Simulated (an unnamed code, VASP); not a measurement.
# TePb2S in VASP and in the unnamed code

The input INCAR:

```
  PREC = Accurate
  ENCUT = 500
  EDIFF = 1E-6
  ISMEAR = 0
  SIGMA = 0.05
  LREAL = F
  LASPH = T
  NELM = 120
  ALGO = Normal
  ISIF = 2
  LWAVE = F
  LCHARG = F
  NBANDS = 28
  GGA_COMPAT = F
```

KPOINTS

```
Automatic mesh
0
Gamma
  9 9 9
```

POSCAR

```
TePb2S
1.0
    2.1613616598      1.2478627361      7.0396532583
   -2.1613616598      1.2478627361      7.0396532583
    0.0000000000     -2.4957254723      7.0396532583
Te Pb S
1 2 1
Direct
    0.5016978801      0.5016978801      0.5016978801
    0.7615487074      0.7615487074      0.7002438878
    0.2383544789      0.2383544789      0.2996592985
   -0.0061319308     -0.0061319308     -0.0061319308
```

Input for the unnamed code:

```yaml
crystal:
  lattice:
    - [2.1613616598, 1.2478627361, 7.0396532583]
    - [-2.1613616598, 1.2478627361, 7.0396532583]
    - [0.0, -2.4957254723, 7.0396532583]
  atoms:
    - { symbol: Te, position: [0.5016978801, 0.5016978801, 0.5016978801] }
    - { symbol: Pb, position: [0.7615487074, 0.7615487074, 0.7002438878] }
    - { symbol: Pb, position: [0.2383544789, 0.2383544789, 0.2996592985] }
    - { symbol: S, position: [-0.0061319308, -0.0061319308, -0.0061319308] }
kpoints:
  mp_grid: { grid: [9, 9, 9] }
hamiltonian:
  xc: lda
  pseudopotentials: { kind: paw }
scf:
  occupations: { method: gaussian, width: 0.05 }
  mixing: { algorithm: msr1, beta: 0.9, ndim: 16 }
output:
  forces: true
  eigenvalues: true
  stress: true
```

Alike in both runs: task single point; functional LDA; k mesh 9 × 9 × 9; occupations gaussian, width 0.05 eV; no spin polarisation.

```csv
,VASP,unnamed code
version,VASP 6.6.1,unnamed code
potentials or method,"VASP PAW LDA potentials, release 64 (Te, Pb_d, S)","scalar-relativistic, plane waves, PAW"
plane-wave cutoff (eV),500,420
valence electrons in the cell,40,50
```

```csv
,VASP,unnamed code,unnamed code less VASP
gap on the k mesh at the Fermi level (eV),0.49,0.51,+0.022
pressure (GPa),0.5,0.5,-0.07
"traceless stress, the component that is largest in VASP (GPa)",-0.20,-0.19,+0.004
rms of the force components (eV/Å),0.261,0.259,-0.0014
```

LDA's correlation is that of Perdew and Zunger in VASP and of Perdew and Wang (1992) in the unnamed code. Atom by atom the forces differ by 0.004 eV/Å (rms over components). VASP's potentials hold 40 valence electrons a cell and the unnamed code's 50, so a difference there can come from the potentials and not from the codes.

Spin-orbit coupling is off throughout.

Cost of the runs:

- unnamed code: 132 s of wall time on 1 thread of an Arm Neoverse N1, started by `dft run input.yaml --threads 1 --pin off --max-ram 2048MiB --backend cpu --events-out ev --progress --plain --runs-dir out`.

Each run was timed once on a shared host, so it is rough. A time includes anything else that the run computed. The unnamed code was a development build.
